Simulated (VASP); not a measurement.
Here is a VASP 6.6.1 calculation.

INCAR

```
SYSTEM = TiAl
  PREC = Accurate
  ENCUT = 500
  EDIFF = 1E-6
  ISMEAR = 0
  SIGMA = 0.15
  LREAL = .False.
  LASPH = .True.
  NELM = 120
  ALGO = Normal
  ISIF = 2
  LWAVE = .False.
  LCHARG = .False.
  GGA = PS
  NBANDS = 14
  GGA_COMPAT = .False.
```

Contents of KPOINTS:

```
Automatic mesh
0
Gamma
  10 10 10
  0 0 0
```

File POSCAR:

```
TiAl
1.0
    3.2494422107     -0.0830885601      0.0922319510
   -0.0830885601      3.0297267950     -0.0570382968
    0.0922319510     -0.0570382968      3.1902532265
Ti Al
1 1
Direct
    0.0028930089     -0.0017327140      0.0012119823
    0.4971069911      0.5017327140      0.4987880177
```

Potentials or basis: VASP PAW PBE potentials, release 64 (Ti_sv, Al).

The run is started by

```console
$ cat potpaw_PBE.64/Ti_sv/POTCAR potpaw_PBE.64/Al/POTCAR > POTCAR
$ mpirun -np 1 vasp_std > vasp.out
```

(1) Estimate the largest force.

(2) Estimate the pressure.

Answers

(1) 0.128 eV/Å.

(2) 1.2 GPa.

Caveat: the PAW data sets were made with another functional, which shifts forces and pressure a little.

Cost: the PBEsol single point behind this (2 atoms in its input) took 97 s on one MPI rank of Intel Xeon 8481C. The host was shared with other jobs, which can slow a run.
